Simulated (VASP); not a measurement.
# FePt3: relaxation of cell and atoms with PBE

Crystal: FePt3.

```
Fe Pt
1.0
     4.43660    0.00000    0.00000
    -2.21830    3.84221    0.00000
     0.00000    0.00000    4.47141
Fe Pt
1 3
Direct
  0.00000 0.00000 0.00000
  0.00000 0.00000 0.50000
  0.33333 0.66667 0.00000
  0.66667 0.33333 0.00000
```

* Program: VASP 6.6.1
* Task: relaxation of cell and atoms
* Functional: PBE
* Potentials or basis: VASP PAW PBE potentials, release 64 (Fe, Pt)
* Cutoff: 600 eV
* k mesh: 12 × 12 × 10
* Occupations: gaussian, width 0.1 eV
* Spin: no spin polarisation
* Dipole correction: no
* Further INCAR settings: ALGO = Normal; EDIFF = 1e-07; IBRION = 2; EDIFFG = -0.01; NSW = 100; ISIF = 3

```json
{"Relaxed volume": "19.04 Å³/atom", "Relaxed cell": "a = 4.439 Å, b = 4.439 Å, c = 4.464 Å, α = 90.00°, β = 90.00°, γ = 120.00°", "Space group after relaxing (to 0.1 Å)": "P6/mmm (No. 191)", "Energy gained by relaxing": "0.1 meV/atom", "Ionic steps": "3", "Pressure after relaxing": "0.0 GPa", "Band gap on the k mesh": "zero (bands 19 and 20 overlap by 1.26 eV)"}
```

The path:
```tsv
step	energy change (eV)	largest force (eV/Å)	pressure (GPa)	volume (Å³)
1	0.0000	0.0000	-0.06	76.22
2	-0.0001	0.0000	-0.02	76.14
3	-0.0002	0.0000	-0.03	76.17
```

Final structure:
```cif
data_structure
_symmetry_space_group_name_H-M 'P 1'
_symmetry_Int_Tables_number 1
_cell_length_a 4.4391
_cell_length_b 4.4391
_cell_length_c 4.4637
_cell_angle_alpha 90.000
_cell_angle_beta 90.000
_cell_angle_gamma 120.000
_cell_volume 76.17
loop_
_atom_site_label
_atom_site_type_symbol
_atom_site_fract_x
_atom_site_fract_y
_atom_site_fract_z
_atom_site_occupancy
Fe1 Fe 0.00000 0.00000 0.00000 1
Pt1 Pt 0.00000 0.00000 0.50000 1
Pt2 Pt 0.33333 0.66667 0.00000 1
Pt3 Pt 0.66667 0.33333 0.00000 1
```

Levels at points of the mesh, in eV from the Fermi level:
```
           k point  band 16  band 17  band 18  band 19  band 20  band 21  band 22  band 23
(0.00, 0.00, 0.00)    -0.91    -0.45    -0.45     0.61     0.61     0.78     1.62     4.59
(0.50, 0.00, 0.00)    -0.57     0.06     0.13     0.51     0.55     0.57     1.27     1.45
(0.00, 0.00, 0.50)    -1.48    -1.14    -1.14    -1.10    -0.61    -0.01    -0.01     7.53
(0.50, 0.00, 0.50)    -0.74    -0.70    -0.68    -0.29     0.25     0.73     0.91     1.27
```

It took 3.7 min on 1 thread of Intel(R) Xeon(R) 6975P-C (Granite Rapids), on a shared host, peak memory 0.39 GiB.

Caveat: spin-orbit coupling is left out, which moves the levels of the heavy elements; the run has no spin polarisation. Spin polarisation is off, so any magnetic state and its effect on volume and gap are missing.
